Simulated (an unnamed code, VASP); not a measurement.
**SnO2: VASP beside the unnamed code**

```
CELL_PARAMETERS angstrom
-2.02543 2.02543 5.18494
2.02543 -2.02543 5.18494
2.02543 2.02543 -5.18494
ATOMIC_POSITIONS crystal
Sn 0.00000 0.00000 0.00000
Sn 0.75000 0.25000 0.50000
O 0.79763 0.79763 0.00000
O 0.20237 0.20237 0.00000
O 0.95237 0.45237 0.50000
O 0.54763 0.04763 0.50000
```

Alike in both runs: functional PBE; k mesh 8 × 8 × 8; occupations gaussian, width 0.1 eV; no spin polarisation.

The unnamed code relaxed the structure, and its values are those at the end. VASP's run is a single point on that final structure, the one shown.

```csv
,VASP,unnamed code
version,VASP 6.6.1,unnamed code
potentials or method,"VASP PAW PBE potentials, release 64 (Sn_d, O), cutoff 520 eV","scalar-relativistic, plane waves, PAW"
valence electrons in the cell,52,52
```

```csv
,VASP,unnamed code,unnamed code less VASP
gap on the k mesh at the Fermi level (eV),1.31,1.32,+0.013
least direct gap on the mesh (eV),1.64,1.65,+0.012
pressure (GPa),0.5,0.0,-0.53
rms of the force components (eV/Å),0.009,0.003,-0.0066
```

How long it took:

|  | VASP | unnamed code |
| --- | --- | --- |
| wall time | not given | 82 s |
| run on | 1 core | 1 thread |
| processor | Intel Xeon 6975P-C (Granite Rapids) | Intel Xeon Platinum 8259CL (Skylake/Cascade Lake) |
| launch command | `mpirun -np 1 vasp_std > vasp.out` | `dft run input.yaml --threads 1 --pin off --max-ram 2560MiB --backend cpu --events-out ev --progress --plain --runs-dir out` |

Each run was timed once on a shared host, so it is rough. The unnamed code's time covers its whole relaxation, of 9 steps. The unnamed code was a development build.
